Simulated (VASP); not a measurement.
# SnH: single point with PBE

SnH:

```xyz
2
Lattice="3.3871 0.0000 0.0000 0.0000 3.3871 0.0000 0.0000 0.0000 3.3871" Properties=species:S:1:pos:R:3 pbc="T T T"
Sn    0.0000    0.0000    0.0000
H     1.6935    1.6935    1.6935
```

The cell was generated, and may not be a known phase.

```json
{
  "Program": "VASP 6.6.1",
  "Task": "single point",
  "Functional": "PBE",
  "Potentials or basis": "VASP PAW PBE potentials, release 64 (Sn_d, H)",
  "Cutoff": "500 eV",
  "k mesh": "6 × 6 × 6",
  "Occupations": "gaussian, width 0.1 eV",
  "Spin": "no spin polarisation"
}
```

- Pressure: -7.1 GPa
- Band gap on the k mesh: zero (an odd number of electrons rules out a gap without spin polarisation)

Levels at points of the mesh, in eV from the Fermi level:
```tsv
k point	band 3	band 4	band 5	band 6	band 7	band 8	band 9	band 10	band 11	band 12
(0.00, 0.00, 0.00)	-21.59	-21.59	-21.59	-9.85	0.37	3.63	3.63	3.63	7.20	7.20
(0.50, 0.00, 0.00)	-21.63	-21.62	-21.59	-7.44	-5.25	3.02	5.46	5.46	9.42	9.80
(0.50, 0.50, 0.00)	-21.63	-21.63	-21.55	-5.35	-2.32	-1.93	-1.93	7.13	9.87	11.78
(0.50, 0.50, 0.50)	-21.67	-21.55	-21.55	-3.17	-1.27	-0.14	-0.14	-0.14	4.59	4.59
```

It took 8 s on 1 thread of Intel(R) Xeon(R) Processor (Emerald Rapids) (shared host), peak memory 0.15 GiB.

Caveat: the cell stands under tension; spin-orbit coupling is left out, which moves the levels of the heavy elements; an odd number of electrons without spin polarisation forces a metal; a magnetic or distorted state may lie lower.
